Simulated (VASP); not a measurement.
A run of VASP 6.6.1:

Contents of POSCAR:

```
GaN
1.0
    3.3740827218      0.0000000000      0.0000000000
   -1.6870413609      2.9220413515      0.0000000000
    0.0000000000      0.0000000000      4.9969739428
Ga N
2 2
Direct
    0.6666666667      0.3333333333      0.4947587885
    0.3333333333      0.6666666667      0.9947587885
    0.6666666667      0.3333333333      0.8802412115
    0.3333333333      0.6666666667      0.3802412115
```

Contents of INCAR.step1:

```
PREC = Accurate ; ENCUT = 520
ISMEAR = 0 ; SIGMA = 0.02
LREAL = False ; LASPH = True
NELM = 80 ; NBANDS = 26
GGA = PE ; ALGO = Normal
EDIFF = 1E-4 ; LWAVE = True
LCHARG = False
```

Contents of INCAR.step2:

```
PREC = Accurate ; ENCUT = 520
EDIFF = 1E-6 ; ISMEAR = 0
SIGMA = 0.02 ; LREAL = False
LASPH = True ; NELM = 80
ALGO = Normal ; ISIF = 2
LWAVE = False ; LCHARG = False
METAGGA = R2SCAN ; LMIXTAU = True
NBANDS = 26 ; ISTART = 1
```

KPOINTS

```
Automatic mesh
0
Gamma
  12 12 6
```

Potentials or basis: VASP PAW PBE potentials, release 64 (Ga_d, N).

The run is started by

```bash
$ cat potpaw_PBE.64/Ga_d/POTCAR potpaw_PBE.64/N/POTCAR > POTCAR
$ cp INCAR.step1 INCAR
$ mpirun -np 1 vasp_std > vasp.out
$ cp INCAR.step2 INCAR
$ mpirun -np 1 vasp_std > vasp.out
```

Hardware: 1 thread of Intel(R) Xeon(R) 6975P-C (Granite Rapids), with other jobs on the host.

Q: Estimate the wall time of this run.

A: Run time: 3.8 min on 1 thread of Intel(R) Xeon(R) 6975P-C (Granite Rapids), with other jobs on the host, peak memory 0.23 GiB. Counts: k points 76.
